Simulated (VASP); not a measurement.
Write the native input for VASP 6.6.1 that does the following.

```
Task                   : single point
Functional             : LDA
Potentials or basis    : VASP PAW LDA potentials, release 64 (Li_sv, Mg)
Cutoff                 : 520 eV
k mesh                 : 9 × 9 × 3
Occupations            : fermi-dirac, width 0.1 eV
Spin                   : no spin polarisation
Dipole correction      : no
Further INCAR settings : ALGO = Normal; EDIFF = 1e-06; NBANDS = 12
```

The structure of LiMg3 lies in POSCAR:

```
LiMg3
1.0
    3.1461740000      0.0000000000      0.0000000000
   -1.5730870000      2.7246660000      0.0000000000
    0.0000000000      0.0000000000     10.1216000000
Li Mg
1 3
Direct
    0.6666666667      0.3333333333      0.5000000000
    0.6666666667      0.3333333333      0.0000000000
    0.0635692749      0.0000000000      0.7425650000
    0.0000000000      0.0000000000      0.2574350000
```

The input as run:

INCAR

```
SYSTEM = LiMg3
PREC     = Accurate       ! precision mode
ENCUT    = 520            ! plane-wave cutoff, eV
EDIFF    = 1E-6           ! SCF threshold, eV
ISMEAR   = -1             ! smearing method
SIGMA    = 0.1            ! smearing width, eV
LREAL    = .FALSE.        ! projectors in reciprocal space
LASPH    = .TRUE.         ! aspherical terms in the spheres
NELM     = 80             ! most SCF steps
ALGO     = Normal         ! electronic algorithm
ISIF     = 2              ! what is computed and relaxed
LWAVE    = .FALSE.        ! write WAVECAR
LCHARG   = .FALSE.        ! write CHGCAR
NBANDS   = 12             ! bands
```

KPOINTS

```
regular mesh
0
G
  9 9 3
  0 0 0
```

Potentials or basis: VASP PAW LDA potentials, release 64 (Li_sv, Mg).

Launch:

```sh
$ cat potpaw_LDA.64/Li_sv/POTCAR potpaw_LDA.64/Mg/POTCAR > POTCAR
$ mpirun -np 1 vasp_std > vasp.out
```

It gave:

```yaml
Largest_force: 0.121 eV/Å
Band_gap_on_the_k_mesh: zero (an odd number of electrons rules out a gap without spin polarisation)
```

Wall time 2 min on 1 thread of Intel Xeon 8259CL, on a shared host, peak memory 0.26 GiB.
